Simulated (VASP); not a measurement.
Here is a VASP 6.6.1 calculation.

Contents of INCAR:

```
SYSTEM = InGaP2
PREC = Accurate
ENCUT = 500
EDIFF = 1E-6
ISMEAR = 0
SIGMA = 0.01
LREAL = .FALSE.
LASPH = .TRUE.
NELM = 120
ALGO = Normal
ISIF = 2
LWAVE = .FALSE.
LCHARG = .TRUE.
GGA = PE
LELF = .TRUE.
LVHAR = .TRUE.
NBANDS = 26
GGA_COMPAT = .FALSE.
```

KPOINTS

```
Automatic mesh
0
G
  6 6 4
  0 0 0
```

Contents of POSCAR:

```
InGaP2
1.0
    4.0043302172      0.0000000000      0.0000000000
    0.0000000000      4.0043302172      0.0000000000
    0.0000000000      0.0000000000      5.7125965217
Ga P In
1 2 1
Direct
    0.0000000000      0.0000000000      0.0000000000
    0.0000000000      0.5000000000      0.2286480192
    0.5000000000      0.0000000000      0.7713519808
    0.5000000000      0.5000000000      0.5000000000
```

Potentials or basis: VASP PAW PBE potentials, release 64 (Ga_d, P, In_d).

Command:

```sh
$ cat potpaw_PBE.64/Ga_d/POTCAR potpaw_PBE.64/P/POTCAR potpaw_PBE.64/In_d/POTCAR > POTCAR
$ mpirun -np 1 vasp_std > vasp.out
```

Q: Estimate the largest force.

A: 0.014 eV/Å.

Q: What does it give for the band gap on the k mesh?

A: 0.92 eV.

Q: Estimate the pressure.

A: 2.0 GPa.

Forces in eV/Å, atoms in the order of the input:
```
Ga   0.000  0.000  0.000
P    0.000  0.000  0.014
P    0.000  0.000 -0.014
In   0.000  0.000  0.000
```

Caveat: spin-orbit coupling is left out, which moves the levels of the heavy elements. A k mesh can miss the band edges.

Run time: the PBE single point behind this (4 atoms in its input) took 69 s of wall time on one MPI rank of Intel Xeon 8481C. The host was shared with other jobs, which can slow a run.
